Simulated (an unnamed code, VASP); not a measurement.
# MgS: VASP beside the unnamed code

```
Mg S
1.0
     0.00000    2.83087    2.83087
     2.83087    0.00000    2.83087
     2.83087    2.83087    0.00000
Mg S
1 1
Direct
  0.00000 0.00000 0.00000
  0.75000 0.75000 0.75000
```

Alike in both runs: task single point; functional PBE0; k mesh 6 × 6 × 6; no spin polarisation.

|  | VASP | unnamed code |
| --- | --- | --- |
| version | VASP 6.6.1 | unnamed code |
| potentials or method | VASP PAW PBE potentials, release 64 (Mg, S) | plane waves, PAW |
| plane-wave cutoff (eV) | 520 | 420 |
| occupations | gaussian, width 0.01 eV | fixed |
| valence electrons in the cell | 8 | 16 |

|  | VASP | unnamed code | unnamed code less VASP |
| --- | --- | --- | --- |
| gap on the k mesh at the Fermi level (eV) | 5.21 | 5.21 | +0.002 |
| pressure (GPa) | -0.2 | 0.0 | +0.21 |

VASP's potentials hold 8 valence electrons a cell and the unnamed code's 16, so a difference there can come from the potentials and not from the codes. The unnamed code's warnings: stress exchange threshold loose, stress scf threshold loose.

Cost of the runs:

|  | VASP | unnamed code |
| --- | --- | --- |
| wall time | not given | 24 s |
| run on | 1 core | 2 threads |
| processor | Intel Xeon Platinum 8259CL (Skylake/Cascade Lake) | Arm Neoverse V2 |
| launch command | `mpirun -np 1 vasp_std > vasp.out` | `dft run input.yaml --threads 2 --pin off --max-ram 2211MiB --backend cpu --events-out ev --progress --plain --runs-dir out` |

Each time is that of a single run on a shared host, so it is rough. A time includes anything else that the run computed. The unnamed code was a development build. These times show the scale of the cost.
